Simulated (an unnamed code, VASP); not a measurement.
**ZrS: VASP beside the unnamed code**

Contents of POSCAR:

```
ZrS
1.0
    0.0000000000      2.5316142344      2.5316142344
    2.5316142344      0.0000000000      2.5316142344
    2.5316142344      2.5316142344      0.0000000000
Zr S
1 1
Direct
    0.0000000000      0.0000000000      0.0000000000
    0.5000000000      0.5000000000      0.5000000000
```

INCAR.step1

```
SYSTEM = ZrS
ALGO = Normal ; EDIFF = 1E-4
ENCUT = 520 ; GGA = PE
ISMEAR = 0 ; LASPH = .TRUE.
LCHARG = .FALSE. ; LREAL = .FALSE.
LWAVE = .TRUE. ; NBANDS = 16
NELM = 100 ; PREC = Accurate
SIGMA = 0.1
```

Contents of INCAR.step2:

```
SYSTEM = ZrS
ALGO = Normal ; EDIFF = 1E-6
ENCUT = 520 ; ISIF = 2
ISMEAR = 0 ; ISTART = 1
LASPH = .TRUE. ; LCHARG = .FALSE.
LMIXTAU = .TRUE. ; LREAL = .FALSE.
LWAVE = .FALSE. ; METAGGA = R2SCAN
NBANDS = 16 ; NELM = 100
PREC = Accurate ; SIGMA = 0.1
```

Contents of KPOINTS:

```
k-points
0
G
  14 14 14
  0 0 0
```

Input for the unnamed code:

```yaml
crystal:
  lattice:
    - [0.0, 2.5316142344, 2.5316142344]
    - [2.5316142344, 0.0, 2.5316142344]
    - [2.5316142344, 2.5316142344, 0.0]
  atoms:
    - { symbol: Zr, position: [0.0, 0.0, 0.0] }
    - { symbol: S, position: [0.5, 0.5, 0.5] }
basis:
  ecutwfc: 500
kpoints:
  mp_grid: { grid: [14, 14, 14] }
hamiltonian:
  xc: r2scan
scf:
  occupations: { method: gaussian, width: 0.1 }
output:
  forces: true
  stress: true
  eigenvalues: true
```

Alike in both runs: task single point; functional r2SCAN; k mesh 14 × 14 × 14; occupations gaussian, width 0.1 eV; no spin polarisation.

```csv
,VASP,unnamed code
version,VASP 6.6.1,unnamed code
potentials or method,"VASP PAW PBE potentials, release 64 (Zr_sv, S), cutoff 520 eV","scalar-relativistic, plane waves, PAW"
valence electrons in the cell,18,18
```

```tsv
	VASP	unnamed code	unnamed code less VASP
gap on the k mesh at the Fermi level (eV)	none	none	-
pressure (GPa)	16.2	16.2	+0.01
```

VASP's potentials were made for PBE, not for r2SCAN. A gap of «none» marks a metal or a gap that the smearing closes.

Time and hardware:

- unnamed code: 4.2 s of wall time on 1 thread of an Intel Xeon Platinum 8559C (Emerald Rapids), started by `dft run input.yaml --threads 1 --pin off --max-ram 2560MiB --backend cpu --events-out ev --progress --plain --runs-dir out`.

Each time is that of a single run on a shared host, so it is rough. A run may also have computed things that aren't shown. The unnamed code was a development build. These times show the scale of the cost.
